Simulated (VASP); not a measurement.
SrLaNbZnO6, 10 atoms in the cell. The structure is cubic, space group F-43m (No. 216). Conventional cell: a = 8.091 Å, b = 8.091 Å, c = 8.091 Å, α = 90.00°, β = 90.00°, γ = 90.00°. Within 3.8 Å of Sr (site symmetry -43m) lie 12 O at 2.86 Å and 4 Zn at 3.50 Å and 4 Nb at 3.50 Å. La (site symmetry -43m) has 12 O at 2.86 Å and 4 Nb at 3.50 Å and 4 Zn at 3.50 Å within 3.8 Å. Nb (site symmetry -43m) has 6 O at 1.99 Å within 2.6 Å. Zn (site symmetry -43m) has 6 O at 2.05 Å within 2.7 Å. Within 2.6 Å of O (site symmetry 2mm) lie 1 Nb at 1.99 Å and 1 Zn at 2.05 Å. 

```yaml
Program: VASP 6.6.1
Task: single point
Functional: LDA
Potentials_or_basis: VASP PAW LDA potentials, release 64 (Sr_sv, La, Nb_sv, Zn, O)
Cutoff: 600 eV
k_mesh: 4 × 4 × 4
Occupations: gaussian, width 0.01 eV
Spin: no spin polarisation
Dipole_correction: no
Further_INCAR_settings: ALGO = Normal; EDIFF = 1e-06; NBANDS = 52
```

Potentials or basis: VASP PAW LDA potentials, release 64 (Sr_sv, La, Nb_sv, Zn, O).

Launch:

```bash
$ cat potpaw_LDA.64/Sr_sv/POTCAR potpaw_LDA.64/La/POTCAR potpaw_LDA.64/Nb_sv/POTCAR potpaw_LDA.64/Zn/POTCAR potpaw_LDA.64/O/POTCAR > POTCAR
$ mpirun -np 1 vasp_std > vasp.out
```

Hardware: 1 thread of Intel Xeon 8481C, with other jobs on the host.

Q: How long does it take, and how much memory?

A: Wall time 4.1 min on 1 thread of Intel Xeon 8481C (shared host), peak memory 0.32 GiB. Counts: scf iterations 15, k points 8.
